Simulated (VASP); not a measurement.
# MgS in VASP: notebook

The runs below take MgS through single point, with PBE.

Program: VASP 6.6.1. These are calculated values, not measurements. Logs are shortened: lines on timing, memory, paths and dates and some standing lists are left out, and cuts for length are marked.

## (1) The cell of the first run

The structure is cubic, space group Fm-3m (No. 225). The conventional cell has a = 4.943 Å, b = 4.943 Å, c = 4.943 Å, α = 90.00°, β = 90.00°, γ = 90.00°. Within 3.3 Å of Mg (site symmetry m-3m) lie 6 S at 2.47 Å. S (site symmetry m-3m) has 6 Mg at 2.47 Å within 3.3 Å.

## (2) Single point, PBE (strain -0.050 along x and y, -0.050 along z)

Input file INCAR:

```
PREC     = Accurate       # precision mode
ENCUT    = 600            # plane-wave cutoff, eV
EDIFF    = 1E-6           # SCF threshold, eV
ISMEAR   = 0              # smearing method
SIGMA    = 0.05           # smearing width, eV
LREAL    = F              # projectors in reciprocal space
LASPH    = T              # aspherical terms in the spheres
NELM     = 120            # most SCF steps
ALGO     = Normal         # electronic algorithm
ISIF     = 2              # what is computed and relaxed
LWAVE    = F              # write WAVECAR
LCHARG   = F              # write CHGCAR
GGA      = PE             # functional
NBANDS   = 11             # bands
GGA_COMPAT= F
```

Input file KPOINTS:

```
Automatic mesh
0
Gamma
  8 8 8
```

Input file POSCAR:

```
MgS
1.0
    0.0000000000      2.4715675000      2.4715675000
    2.4715675000      0.0000000000      2.4715675000
    2.4715675000      2.4715675000      0.0000000000
Mg S
1 1
Direct
    0.0000000000      0.0000000000      0.0000000000
    0.5000000000      0.5000000000      0.5000000000
```

Potentials or basis: VASP PAW PBE potentials, release 64 (Mg, S).

Started as:

```
$ cat potpaw_PBE.64/Mg/POTCAR potpaw_PBE.64/S/POTCAR > POTCAR
$ mpirun -np 1 vasp_std > vasp.out
```

OUTCAR:

```text
PREC = Accurate
   ENCUT = 600
   EDIFF = 1E-6
   ISMEAR = 0
   LREAL = F
   LASPH = T
   NELM = 120
   ISIF = 2
   GGA = PE

 ion  position               nearest neighbor table
   1  0.000  0.000  0.000-   2 2.47   2 2.47   2 2.47   2 2.47   2 2.47   2 2.47
   2  0.500  0.500  0.500-   1 2.47   1 2.47   1 2.47   1 2.47   1 2.47   1 2.47

  LATTYP: Found a face centered cubic cell.
 ALAT       =     4.9431350000

  Lattice vectors:

 A1 = (   0.0000000000,   2.4715675000,   2.4715675000)
 A2 = (   2.4715675000,   0.0000000000,   2.4715675000)
 A3 = (   2.4715675000,   2.4715675000,   0.0000000000)

Analysis of symmetry for initial positions (statically):
=====================================================================
 Subroutine PRICEL returns:
 Original cell was already a primitive cell.

 Routine SETGRP: Setting up the symmetry group for a
 face centered cubic supercell.

 Subroutine GETGRP returns: Found 48 space group operations
 (whereof 48 operations were pure point group operations)
 out of a pool of 48 trial point group operations.

The static configuration has the point symmetry O_h .

Analysis of symmetry for dynamics (positions and initial velocities):
=====================================================================
 Subroutine PRICEL returns:
 Original cell was already a primitive cell.

 Routine SETGRP: Setting up the symmetry group for a
 face centered cubic supercell.

 Subroutine GETGRP returns: Found 48 space group operations
 (whereof 48 operations were pure point group operations)
 out of a pool of 48 trial point group operations.

The dynamic configuration has the point symmetry O_h .

 Subroutine INISYM returns: Found 48 space group operations
 (whereof 48 operations are pure point group operations),
 and found     1 'primitive' translations

----------------------------------------------------------------------------------------

                                     Primitive cell

  volume of cell :      30.1959

  direct lattice vectors                    reciprocal lattice vectors
     0.000000000  2.471567500  2.471567500    -0.202300767  0.202300767  0.202300767
     2.471567500  0.000000000  2.471567500     0.202300767 -0.202300767  0.202300767
     2.471567500  2.471567500  0.000000000     0.202300767  0.202300767 -0.202300767

  length of vectors
     3.495324279  3.495324279  3.495324279     0.350395206  0.350395206  0.350395206

  position of ions in fractional coordinates (direct lattice)
     0.000000000  0.000000000  0.000000000
     0.500000000  0.500000000  0.500000000

  ion indices of the primitive-cell ions
   primitive index   ion index
                 1           1
                 2           2

----------------------------------------------------------------------------------------

 KPOINTS: Automatic mesh

Automatic generation of k-mesh.
 Grid dimensions read from file:
 generate k-points for:    8    8    8

 Generating k-lattice:

  Cartesian coordinates                     Fractional coordinates (reciprocal lattice)
    -0.025287596  0.025287596  0.025287596     0.125000000  0.000000000  0.000000000
     0.025287596 -0.025287596  0.025287596     0.000000000  0.125000000  0.000000000
     0.025287596  0.025287596 -0.025287596     0.000000000  0.000000000  0.125000000

  Length of vectors
     0.043799401  0.043799401  0.043799401

  Shift w.r.t. Gamma in fractional coordinates (k-lattice)
     0.000000000  0.000000000  0.000000000

 Subroutine IBZKPT returns following result:
 ===========================================

 Found     29 irreducible k-points:

 Following reciprocal coordinates:
            Coordinates               Weight
  0.000000  0.000000  0.000000      1.000000
  0.125000  0.000000  0.000000      8.000000
  0.250000  0.000000  0.000000      8.000000
  0.375000  0.000000  0.000000      8.000000
  0.500000  0.000000  0.000000      4.000000
  0.125000  0.125000  0.000000      6.000000
[... 16 lines left out ...]
  0.500000  0.250000  0.125000     48.000000
 -0.375000  0.250000  0.125000     24.000000
 [... further k-points ...]
   k-points           NKPTS =     29   k-points in BZ     NKDIM =     29   number of bands    NBANDS=     11
   number of dos      NEDOS =    301   number of ions     NIONS =      2
   total plane-waves  NPLWV =  21952
   dimension x,y,z NGX =    28 NGY =   28 NGZ =   28
   dimension x,y,z NGXF=    56 NGYF=   56 NGZF=   56
   ions per type =               1   1
   NGX,Y,Z   is equivalent  to a cutoff of  13.32, 13.32, 13.32 a.u.
   NGXF,Y,Z  is equivalent  to a cutoff of  26.63, 26.63, 26.63 a.u.
 SYSTEM =  unknown system
   PREC   = accura    normal or accurate (medium, high low for compatibility)
   ISTART =      0    job   : 0-new  1-cont  2-samecut
   ICHARG =      2    charge: 1-file 2-atom 10-const
   ISPIN  =      1    spin polarized calculation?
   LNONCOLLINEAR =      F non collinear calculations
   LSORBIT =      F    spin-orbit coupling
   LASPH  =      T    aspherical Exc in radial PAW
   ENCUT  =  600.0 eV  44.10 Ry    6.64 a.u.   6.98  6.98  6.98*2*pi/ulx,y,z
   NELM   =    120;   NELMIN=  2; NELMDL= -5     # of ELM steps
   EDIFF  = 0.1E-05   stopping-criterion for ELM
   LREAL  =      F    real-space projection
[... 7 lines left out ...]
   TEBEG  =    0.0;   TEEND  =   0.0 temperature during run
   PSTRESS=    0.0 pullay stress
   NELECT =       8.0000    total number of electrons
   NUPDOWN=      -1.0000    fix difference up-down
   EMIN   =  10.00;   EMAX   =-10.00  energy-range for DOS
   EFERMI =   0.00;   METHOD = LEGACY
   ISMEAR =     0;   SIGMA  =   0.05  broadening in eV -4-tet -1-fermi 0-gaus
   EFERMI_NEDOS =   21; number of points for ismear=-14 and -15
   IALGO  =     38    algorithm
   IMIX   =      4    mixing-type and parameters
     AMIX     =   0.40;   BMIX     =  1.00
     AMIX_MAG =   1.60;   BMIX_MAG =  1.00
  volume/ion in A,a.u.               =      15.10       101.89
  Fermi-wavevector in a.u.,A,eV,Ry     =   1.051451  1.986954 15.041909  1.105549
  Thomas-Fermi vector in A             =   2.186495
   LORBIT       =      0    0 simple, 1 ext, 2 COOP (PROOUT), +10 PAW based schemes
   GGA     = PE    functional components
   LHFCALC =     F    Hartree Fock is set to
   AEXX    =    0.0000 exact exchange contribution
   IVDW    =     0    specifies the selected vdW correction
   LEPSILON=     F    determine dielectric tensor
   LRPA    =     F    only Hartree local field effects (RPA)
 non-spin polarized calculation
 Gauss-broadening in eV      SIGMA  =   0.05
  energy-cutoff  :      600.00
  volume of cell :       30.20
 maximum number of plane-waves:      1036
   NGX = 13   NGY = 13   NGZ = 13

 number of electron       8.0000000 magnetization

 Free energy of the ion-electron system (eV)
  ---------------------------------------------------
  ext. energy  EPLUGINS =         0.00000000
  ---------------------------------------------------
  free energy    TOTEN  =        -8.24755245 eV

  energy without entropy =       -8.24755245  energy(sigma->0) =       -8.24755245

 E-fermi :   5.4456     XC(G=0): -10.3403

 val. band max:        5.2221697308   @ k =   0.0000   0.0000   0.0000
 cond. band min:       8.3156917192   @ k =   0.5000   0.5000   0.0000
 fundamental gap:      3.0935219884
 Fermi energy:         5.4455817838

 k-point     1 :       0.0000    0.0000    0.0000
  band No.  band energies     occupation
      1      -8.4217      2.00000
      2       5.2222      2.00000
      3       5.2222      2.00000
      4       5.2222      2.00000
      5      10.2746      0.00000
      6      13.0226      0.00000
      7      13.0226      0.00000
      8      13.0226      0.00000
      9      15.7063      0.00000
     10      15.7063      0.00000
     11      18.0843      0.00000

 k-point     2 :       0.1250    0.0000    0.0000
  band No.  band energies     occupation
      1      -8.2313      2.00000
      2       4.0616      2.00000
      3       5.0824      2.00000
      4       5.0824      2.00000
      5      10.9338      0.00000
      6      12.9133      0.00000
      7      13.3468      0.00000
      8      13.3468      0.00000
      9      15.1783      0.00000
     10      15.1783      0.00000
     11      18.9940      0.00000

 k-point     3 :       0.2500    0.0000    0.0000
  band No.  band energies     occupation
      1      -7.7062      2.00000
      2       2.0026      2.00000
      3       4.7841      2.00000
      4       4.7841      2.00000
      5      10.6641      0.00000
      6      13.1616      0.00000
      7      13.1616      0.00000
      8      14.5464      0.00000
      9      15.7707      0.00000
     10      15.7707      0.00000
     11      18.2081      0.00000

 k-point     4 :       0.3750    0.0000    0.0000
  band No.  band energies     occupation
      1      -7.0357      2.00000
      2       0.2423      2.00000
      3       4.5271      2.00000
      4       4.5271      2.00000
      5      10.1524      0.00000
      6      12.5259      0.00000
      7      12.5259      0.00000
      8      16.7469      0.00000
      9      17.5673      0.00000
     10      17.9330      0.00000
     11      17.9330      0.00000
[... 239 lines left out ...]
 k-point    22 :       0.3750    0.2500    0.1250
  band No.  band energies     occupation
      1      -7.2870      2.00000
      2       1.7055      2.00000
      3       3.3864      2.00000
      4       4.3426      2.00000
      5      11.5558      0.00000
      6      11.6414      0.00000
      7      12.8763      0.00000
      8      15.1676      0.00000
      9      15.6837      0.00000
     10      18.9377      0.00000
     11      21.4184      0.00000

 k-point    23 :       0.5000    0.2500    0.1250
  band No.  band energies     occupation
      1      -6.7087      2.00000
      2       0.6249      2.00000
      3       2.7454      2.00000
      4       3.9553      2.00000
      5      11.1902      0.00000
      6      11.8976      0.00000
      7      13.3889      0.00000
      8      14.9421      0.00000
      9      17.6596      0.00000
     10      20.5653      0.00000
     11      21.3568      0.00000

 k-point    24 :      -0.3750    0.2500    0.1250
  band No.  band energies     occupation
      1      -6.4178      2.00000
      2       0.0968      2.00000
      3       2.5824      2.00000
      4       3.7638      2.00000
      5      11.1172      0.00000
      6      11.6230      0.00000
      7      14.1186      0.00000
      8      15.3664      0.00000
      9      18.1553      0.00000
     10      19.9777      0.00000
     11      21.7410      0.00000

 [... further k-points ...]

------------------------ aborting loop because EDIFF is reached ----------------------------------------

  FORCE on cell =-STRESS in cart. coord.  units (eV):
  Direction    XX          YY          ZZ          XY          YZ          ZX
  --------------------------------------------------------------------------------------
  -------------------------------------------------------------------------------------
  Total        3.2697683      3.2697683      3.2697683     -0.0000000     -0.0000000     -0.0000000
  in kB      173.4922712    173.4922712    173.4922712     -0.0000000     -0.0000000     -0.0000000
  external PRESSURE =     173.4922712 kB  Pullay stress =       0.0000000 kB

 VOLUME and BASIS-vectors are now :
 -----------------------------------------------------------------------------
  energy-cutoff  :      600.00
  volume of cell :       30.20
      direct lattice vectors                 reciprocal lattice vectors
     0.000000000  2.471567500  2.471567500    -0.202300767  0.202300767  0.202300767
     2.471567500  0.000000000  2.471567500     0.202300767 -0.202300767  0.202300767
     2.471567500  2.471567500  0.000000000     0.202300767  0.202300767 -0.202300767

 POSITION                                       TOTAL-FORCE (eV/Angst)
 -----------------------------------------------------------------------------------
      0.00000      0.00000      0.00000         0.000000     -0.000000      0.000000
      2.47157      2.47157      2.47157        -0.000000      0.000000     -0.000000
 -----------------------------------------------------------------------------------
    total drift:                                0.000000      0.000000      0.000000

  FREE ENERGIE OF THE ION-ELECTRON SYSTEM (eV)
  ---------------------------------------------------
  free  energy   TOTEN  =        -8.2475524537 eV

  energy  without entropy=       -8.2475524537  energy(sigma->0) =       -8.24755245
```

Run time: 15 s. Hardware: 1 thread of Intel Xeon 8259CL, shared host; peak memory 0.16 GiB.

Results:

```yaml
Free_energy: -8.2476 eV
Pressure: 17.3 GPa
Band_gap_on_the_k_mesh: 3.09 eV (least direct gap 5.05 eV)
```

Caveat: the cell differs from its parent crystal (strain -0.050 along x and y, -0.050 along z); the cell stands under pressure.

[end of part 1 of 2]
